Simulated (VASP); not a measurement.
A run of VASP 6.6.1 is set up as follows.

File POSCAR:

```
S
1.0
    2.4077581130      0.0000000000      0.0000000000
    0.0000000000      2.4077581130      0.0000000000
    0.0000000000      0.0000000000      2.4077581130
S
1
Direct
    0.0000000000      0.0000000000      0.0000000000
```

The input INCAR.step1:

```
SYSTEM = S
PREC = Accurate
ENCUT = 550
ISMEAR = 0
SIGMA = 0.1
LREAL = .False.
LASPH = .True.
NELM = 120
GGA = PE
ALGO = Normal
EDIFF = 1E-5
LWAVE = .True.
LCHARG = .False.
GGA_COMPAT = .False.
IBRION = 2
ISIF = 3
EDIFFG = -0.005
NELMIN = 4
NSW = 100
```

The input INCAR.step2:

```
SYSTEM = S
PREC = Accurate
ENCUT = 550
EDIFF = 1E-7
ISMEAR = 0
SIGMA = 0.1
LREAL = .False.
LASPH = .True.
NELM = 120
ALGO = Normal
ISIF = 3
LWAVE = .False.
LCHARG = .False.
METAGGA = R2SCAN
LMIXTAU = .True.
IBRION = 2
NSW = 80
EDIFFG = -0.05
ISTART = 1
GGA_COMPAT = .False.
NELMIN = 4
```

File KPOINTS:

```
Automatic mesh
0
Gamma
  8 8 8
  0 0 0
```

Potentials or basis: VASP PAW PBE potentials, release 64 (S).

Run with:

```bash
$ cat potpaw_PBE.64/S/POTCAR > POTCAR
$ cp INCAR.step1 INCAR
$ mpirun -np 1 vasp_std > vasp.out
$ cp INCAR.step2 INCAR
$ mpirun -np 1 vasp_std > vasp.out
```

Q: What does it give for the relaxed cell?

A: a = 2.582 Å, b = 2.582 Å, c = 2.582 Å, α = 90.00°, β = 90.00°, γ = 90.00°.

Q: Predict the relaxed volume.

A: 17.22 Å³/atom.

Q: Estimate the band gap on the k mesh.

A: Zero (bands 3 and 4 overlap by 7.23 eV).

Q: What does it give for the space group after relaxing (to 0.1 Å)?

A: Pm-3m (No. 221).

Step by step:
```csv
step,energy change (eV),largest force (eV/Å),pressure (GPa),volume (Å³)
1,0.0000,0.0000,26.62,13.96
2,-0.1800,0.0000,-7.94,19.19
3,-0.2343,0.0000,-0.13,17.22
```

Caveat: the volume moved by over 15 % at a fixed basis, so the end points are rough; the PAW data sets were made with another functional, which shifts forces and pressure a little. Zero-point motion and thermal expansion aren't in these numbers.

Timing: the r2SCAN cell relaxation behind this took 39 s of wall time on one MPI rank of Intel Xeon 8481C. The host was shared with other jobs, which can slow a run.
